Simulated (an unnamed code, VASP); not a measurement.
**Y: VASP beside the unnamed code**

Contents of POSCAR:

```
Y
1.0
    0.0000000000      2.5550365509      2.3506336268
    2.5550365509      0.0000000000      2.3506336268
    2.5550365509      2.5550365509      0.0000000000
Y
1
Direct
    0.0000000000      0.0000000000      0.0000000000
```

File INCAR.step1:

```
SYSTEM = Y
ALGO = Normal ; EDIFF = 1E-4
ENCUT = 520 ; GGA = PE
ISMEAR = 0 ; LASPH = .True.
LCHARG = .False. ; LREAL = .False.
LWAVE = .True. ; NBANDS = 12
NELM = 60 ; PREC = Accurate
SIGMA = 0.15
```

The input INCAR.step2:

```
SYSTEM = Y
ALGO = Normal ; EDIFF = 1E-6
ENCUT = 520 ; ISIF = 2
ISMEAR = 0 ; ISTART = 1
LASPH = .True. ; LCHARG = .False.
LMIXTAU = .True. ; LREAL = .False.
LWAVE = .False. ; METAGGA = R2SCAN
NBANDS = 12 ; NELM = 60
PREC = Accurate ; SIGMA = 0.15
```

The input KPOINTS:

```
k-points
0
Gamma
  18 18 18
  0 0 0
```

Input for the unnamed code:

```yaml
crystal:
  lattice:
    - [0.0, 2.5550365509, 2.3506336268]
    - [2.5550365509, 0.0, 2.3506336268]
    - [2.5550365509, 2.5550365509, 0.0]
  atoms:
    - { symbol: "Y", position: [0.0, 0.0, 0.0] }
basis:
  ecutwfc: 500
kpoints:
  mp_grid: { grid: [18, 18, 18] }
hamiltonian:
  xc: r2scan
scf:
  occupations: { method: gaussian, width: 0.15 }
output:
  forces: true
  stress: true
  eigenvalues: true
```

Alike in both runs: task single point; functional r2SCAN; k mesh 18 × 18 × 18; occupations gaussian, width 0.15 eV; no spin polarisation.

|  | VASP | unnamed code |
| --- | --- | --- |
| version | VASP 6.6.1 | unnamed code |
| potentials or method | VASP PAW PBE potentials, release 64 (Y_sv) | scalar-relativistic, plane waves, PAW |
| plane-wave cutoff (eV) | 520 | 500 |
| valence electrons in the cell | 11 | 11 |

The unnamed code gave:

* gap on the k mesh at the Fermi level (eV): none
* pressure (GPa): 3.3
* traceless stress, the component that is largest in VASP (GPa): 0.87

Q: Estimate VASP's values.

A: gap on the k mesh at the Fermi level (eV): none; pressure (GPa): 3.5; traceless stress, the component that is largest in VASP (GPa): 0.86.

VASP's potentials were made for PBE, not for r2SCAN. A gap of «none» marks a metal or a gap that the smearing closes. The functional is the same, so the differences come from potentials, cutoffs and numerics.

Time and hardware:

- unnamed code: 18 s of wall time on 1 thread of an Arm Neoverse V1, started by `dft run input.yaml --threads 1 --pin off --max-ram 2560MiB --backend cpu --events-out ev --progress --plain --runs-dir out`.

Each time is that of a single run on a shared host, so it is rough. A time includes anything else that the run computed. The unnamed code was a development build.
